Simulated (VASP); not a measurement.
# B2O3 in VASP: notebook

The runs below take B2O3 through single point, with PBE.

Program: VASP 6.6.1. These are calculated values, not measurements. Logs are shortened: lines on timing, memory, paths and dates and some standing lists are left out, and cuts for length are marked.

## Step 1: The cell of the first run

The cell holds an amorphous packing of atoms, 15 atoms: a = 5.851 Å, b = 5.719 Å, c = 5.562 Å, α = 89.52°, β = 88.07°, γ = 89.83°.

## Step 2: Single point, PBE

The input, INCAR:

```
SYSTEM = B2O3
  PREC = Accurate
  ENCUT = 520
  EDIFF = 1E-7
  ISMEAR = -1
  SIGMA = 0.293
  LREAL = Auto
  LASPH = .True.
  NELM = 80
  ALGO = Normal
  ISIF = 2
  LWAVE = .False.
  LCHARG = .False.
  GGA = PE
  NBANDS = 49
  ISYM = 0
```

The input, KPOINTS:

```
regular mesh
0
Gamma
  1 1 1
  0 0 0
```

The input, POSCAR:

```
B2O3
1.0
    5.8498440000      0.0085590000      0.0958080000
    0.0085590000      5.7194010000      0.0236370000
    0.0958080000      0.0236370000      5.5609530000
B O
6 9
Direct
    0.5110471463      0.4477633382      1.2944901374
    0.1938181784      0.6974287839      0.2870595281
    0.9775750474      0.8261742523      0.5602272145
    0.5904828659      1.0556898044      0.6593363903
    1.1019149751      0.4298689610      0.9127530690
    0.7458891947      0.2342090590      0.0431276525
    0.5211928746      0.3988056007      1.0522045385
   -0.0412755337      0.2859577833      0.1188410228
    0.5033687581      0.0767582191      0.4633257846
    0.1840245330      0.6345790978      1.0558703574
    0.1067315516      0.8868321694      0.3824803431
    0.1025228105      0.3839958509      0.6705695921
    0.3846375465      0.6072253259      0.3905635708
    0.6865224486      1.0581923677      0.8931999900
    0.8502038741      0.7022272022      0.7278056698
```

Potentials or basis: VASP PAW PBE potentials, release 64 (B, O).

On the command line:

```sh
$ cat potpaw_PBE.64/B/POTCAR potpaw_PBE.64/O/POTCAR > POTCAR
$ mpirun -np 1 vasp_gam > vasp.out
```

OUTCAR:

```text
SYSTEM = B2O3
   PREC = Accurate
   ENCUT = 520
   EDIFF = 1E-7
   ISMEAR = -1
   LREAL = Auto
   LASPH = .True.
   NELM = 80
   ISIF = 2
   GGA = PE
   ISYM = 0

 ion  position               nearest neighbor table
   1  0.511  0.448  0.294-  13 1.28   7 1.38
   2  0.194  0.697  0.287-  11 1.30  10 1.34  13 1.37   3 2.08
   3  0.978  0.826  0.560-  11 1.27  15 1.37   2 2.08
   4  0.590  0.056  0.659-   9 1.22  14 1.43
   5  0.102  0.430  0.913-  12 1.37  10 1.51   8 1.62
   6  0.746  0.234  0.043-   8 1.36  14 1.37   7 1.61
   7  0.521  0.399  0.052-   1 1.38   6 1.61
   8  0.959  0.286  0.119-   6 1.36   5 1.62
   9  0.503  0.077  0.463-   4 1.22
  10  0.184  0.635  0.056-   2 1.34   5 1.51
  11  0.107  0.887  0.382-   3 1.27   2 1.30
  12  0.103  0.384  0.671-   5 1.37
  13  0.385  0.607  0.391-   1 1.28   2 1.37
  14  0.687  0.058  0.893-   6 1.37   4 1.43
  15  0.850  0.702  0.728-   3 1.37

IMPORTANT INFORMATION: All symmetrisations will be switched off!
NOSYMM: (Re-)initialisation of all symmetry stuff for point group C_1.

----------------------------------------------------------------------------------------

                                     Primitive cell

  volume of cell :     186.0000

  direct lattice vectors                    reciprocal lattice vectors
     5.849844000  0.008559000  0.095808000     0.170993318 -0.000243718 -0.002944957
     0.008559000  5.719401000  0.023637000    -0.000243718  0.174846903 -0.000738993
     0.095808000  0.023637000  5.560953000    -0.002944957 -0.000738993  0.179879171

  length of vectors
     5.850634774  5.719456247  5.561828490     0.171018850  0.174848635  0.179904795

  position of ions in fractional coordinates (direct lattice)
     0.511047146  0.447763338  0.294490137
     0.193818178  0.697428784  0.287059528
     0.977575047  0.826174252  0.560227215
     0.590482866  0.055689804  0.659336390
     0.101914975  0.429868961  0.912753069
     0.745889195  0.234209059  0.043127652
     0.521192875  0.398805601  0.052204538
     0.958724466  0.285957783  0.118841023
     0.503368758  0.076758219  0.463325785
     0.184024533  0.634579098  0.055870357
     0.106731552  0.886832169  0.382480343
     0.102522810  0.383995851  0.670569592
     0.384637547  0.607225326  0.390563571
     0.686522449  0.058192368  0.893199990
     0.850203874  0.702227202  0.727805670

  ion indices of the primitive-cell ions
   primitive index   ion index
                 1           1
                 2           2
                 3           3
                 4           4
                 5           5
                 6           6
                 7           7
                 8           8
                 9           9
                10          10
                11          11
                12          12
                13          13
                14          14
                15          15

----------------------------------------------------------------------------------------

 KPOINTS: regular mesh

Automatic generation of k-mesh.
 Grid dimensions read from file:
 generate k-points for:    1    1    1

 Generating k-lattice:

  Cartesian coordinates                     Fractional coordinates (reciprocal lattice)
     0.170993318 -0.000243718 -0.002944957     1.000000000 -0.000000000  0.000000000
    -0.000243718  0.174846903 -0.000738993    -0.000000000  1.000000000  0.000000000
    -0.002944957 -0.000738993  0.179879171     0.000000000 -0.000000000  1.000000000

  Length of vectors
     0.171018850  0.174848635  0.179904795

  Shift w.r.t. Gamma in fractional coordinates (k-lattice)
     0.000000000  0.000000000  0.000000000

 Subroutine IBZKPT returns following result:
 ===========================================

 Found      1 irreducible k-points:

 Following reciprocal coordinates:
            Coordinates               Weight
  0.000000  0.000000  0.000000      1.000000
   k-points           NKPTS =      1   k-points in BZ     NKDIM =      1   number of bands    NBANDS=     49
   number of dos      NEDOS =    301   number of ions     NIONS =     15
   total plane-waves  NPLWV =  96768
   dimension x,y,z NGX =    48 NGY =   48 NGZ =   42
   dimension x,y,z NGXF=    96 NGYF=   96 NGZF=   84
   ions per type =               6   9
   NGX,Y,Z   is equivalent  to a cutoff of  13.64, 13.95, 12.55 a.u.
   NGXF,Y,Z  is equivalent  to a cutoff of  27.28, 27.90, 25.11 a.u.
 SYSTEM =  B2O3
   PREC   = accura    normal or accurate (medium, high low for compatibility)
   ISTART =      0    job   : 0-new  1-cont  2-samecut
   ICHARG =      2    charge: 1-file 2-atom 10-const
   ISPIN  =      1    spin polarized calculation?
   LNONCOLLINEAR =      F non collinear calculations
   LSORBIT =      F    spin-orbit coupling
   LASPH  =      T    aspherical Exc in radial PAW
   ENCUT  =  520.0 eV  38.22 Ry    6.18 a.u.  10.88 10.63 10.34*2*pi/ulx,y,z
   NELM   =     80;   NELMIN=  2; NELMDL= -5     # of ELM steps
   EDIFF  = 0.1E-06   stopping-criterion for ELM
   LREAL  =      T    real-space projection
   EDIFFG = 0.1E-05   stopping-criterion for IOM
   NSW    =      0    number of steps for IOM
   IBRION =     -1    ionic relax: 0-MD 1-quasi-New 2-CG
   NFREE  =      0    steps in history (QN), initial steepest desc. (CG)
   ISIF   =      2    stress and relaxation
   ISYM   =      0    0-nonsym 1-usesym 2-fastsym
   POTIM  = 0.5000    time-step for ionic-motion
   TEBEG  =    0.0;   TEEND  =   0.0 temperature during run
   PSTRESS=    0.0 pullay stress
   NELECT =      72.0000    total number of electrons
   NUPDOWN=      -1.0000    fix difference up-down
   EMIN   =  10.00;   EMAX   =-10.00  energy-range for DOS
   EFERMI =   0.00;   METHOD = LEGACY
   ISMEAR =    -1;   SIGMA  =   0.29  broadening in eV -4-tet -1-fermi 0-gaus
   EFERMI_NEDOS =   21; number of points for ismear=-14 and -15
   IALGO  =     38    algorithm
   IMIX   =      4    mixing-type and parameters
     AMIX     =   0.40;   BMIX     =  1.00
     AMIX_MAG =   1.60;   BMIX_MAG =  1.00
  volume/ion in A,a.u.               =      12.40        83.68
  Fermi-wavevector in a.u.,A,eV,Ry     =   1.193112  2.254655 19.368125  1.423517
  Thomas-Fermi vector in A             =   2.329134
   LORBIT       =      0    0 simple, 1 ext, 2 COOP (PROOUT), +10 PAW based schemes
   GGA     = PE    functional components
   LHFCALC =     F    Hartree Fock is set to
   AEXX    =    0.0000 exact exchange contribution
   IVDW    =     0    specifies the selected vdW correction
   LEPSILON=     F    determine dielectric tensor
   LRPA    =     F    only Hartree local field effects (RPA)
 non-spin polarized calculation
  energy-cutoff  :      520.00
  volume of cell :      186.00
 maximum number of plane-waves:      2509
 NGX is ok and might be reduce to    42
   NGX = 21   NGY = 21   NGZ = 21

 number of electron      71.9999987 magnetization

 Free energy of the ion-electron system (eV)
  ---------------------------------------------------
  ext. energy  EPLUGINS =         0.00000000
  ---------------------------------------------------
  free energy    TOTEN  =      -107.45655132 eV

  energy without entropy =     -107.03471149  energy(sigma->0) =     -107.24563140

 E-fermi :   0.8072     XC(G=0):  -8.4845

 val. band max:        0.0940531522   @ k =   0.0000   0.0000   0.0000
 cond. band min:       1.4448056133   @ k =   0.0000   0.0000   0.0000
 fundamental gap:      1.3507524612
 Fermi energy:         0.8072173009

 k-point     1 :       0.0000    0.0000    0.0000
  band No.  band energies     occupation
      1     -23.0344      2.00000
      2     -21.6646      2.00000
      3     -20.8917      2.00000
      4     -20.0017      2.00000
      5     -19.7284      2.00000
      6     -19.4137      2.00000
[... 40 lines left out ...]
     47       7.5371      0.00000
     48       8.2334      0.00000
 [bands above 48 left out]

------------------------ aborting loop because EDIFF is reached ----------------------------------------

  FORCE on cell =-STRESS in cart. coord.  units (eV):
  Direction    XX          YY          ZZ          XY          YZ          ZX
  --------------------------------------------------------------------------------------
  -------------------------------------------------------------------------------------
  Total        3.5783211      3.1924507    -12.9387535     -9.9326409      6.1566497     -3.4805526
  in kB       30.8231406     27.4993089   -111.4525521    -85.5583330     53.0324907    -29.9809769
  external PRESSURE =     -17.7100342 kB  Pullay stress =       0.0000000 kB

 VOLUME and BASIS-vectors are now :
 -----------------------------------------------------------------------------
  energy-cutoff  :      520.00
  volume of cell :      186.00
      direct lattice vectors                 reciprocal lattice vectors
     5.849844000  0.008559000  0.095808000     0.170993318 -0.000243718 -0.002944957
     0.008559000  5.719401000  0.023637000    -0.000243718  0.174846903 -0.000738993
     0.095808000  0.023637000  5.560953000    -0.002944957 -0.000738993  0.179879171

 POSITION                                       TOTAL-FORCE (eV/Angst)
 -----------------------------------------------------------------------------------
      3.02159      2.57227      1.69719        -1.079689     -0.523894     -3.632982
      1.16728      3.99732      1.63138         2.937033     -2.568180     -4.322964
      5.77941      4.74683      3.22859        -4.865669     -4.005892      6.369627
      3.51788      0.33915      3.72443         2.399001      0.126456      5.623474
      0.68732      2.48104      5.09570        -0.885505      0.661069     -0.922699
      4.36947      1.34694      0.31683        -0.672713      1.640004     -1.129976
      3.05731      2.28662      0.34967         3.973848     -1.439142      3.686705
      5.62222      1.64652      0.75948        -1.311720      0.343962     -1.735619
      2.98968      0.45427      2.62657         0.174156      0.907673     -1.214504
      1.08730      3.63231      0.34332        -2.147608     -1.400235     -2.005334
      0.66860      5.08210      2.15814        -1.416484      3.095044      0.469274
      0.66727      2.21295      3.74791         0.851351     -0.344303      4.749948
      2.29269      3.48549      2.22311         1.548742     -0.334183      2.834974
      4.10212      0.35981      5.03419        -1.631683     -0.391179     -3.763475
      5.04930      4.04080      4.14535         2.126942      4.232799     -5.006449
 -----------------------------------------------------------------------------------
    total drift:                                0.003273     -0.007503     -0.003395

  FREE ENERGIE OF THE ION-ELECTRON SYSTEM (eV)
  ---------------------------------------------------
  free  energy   TOTEN  =      -107.4565513157 eV

  energy  without entropy=     -107.0347114903  energy(sigma->0) =     -107.24563140
```

Run time: 31 s. Hardware: 1 thread of Intel Xeon 8259CL, shared host; peak memory 0.27 GiB.

Results:

```
Free energy            : -107.4566 eV
Pressure               : -1.8 GPa
Largest force          : 8.961 eV/Å
Band gap on the k mesh : 1.35 eV
```

Forces on the atoms (eV/Å):
```
B   -1.080 -0.524 -3.633
B    2.937 -2.568 -4.323
B   -4.866 -4.006  6.370
B    2.399  0.126  5.623
B   -0.886  0.661 -0.923
B   -0.673  1.640 -1.130
O    3.974 -1.439  3.687
O   -1.312  0.344 -1.736
O    0.174  0.908 -1.215
O   -2.148 -1.400 -2.005
O   -1.416  3.095  0.469
O    0.851 -0.344  4.750
O    1.549 -0.334  2.835
O   -1.632 -0.391 -3.763
O    2.127  4.233 -5.006
```

Levels at points of the mesh, in eV from the valence-band top:
| k point | band 33 | band 34 | band 35 | band 36 | band 37 | band 38 | band 39 | band 40 |
| --- | --- | --- | --- | --- | --- | --- | --- | --- |
| (0.00, 0.00, 0.00) | -1.75 | -1.43 | -0.42 | 0.00 | 1.35 | 3.39 | 3.99 | 4.68 |

Caveat: the k points lie up to 1.13 Å⁻¹ apart.

(Continued in part 2 of 2.)
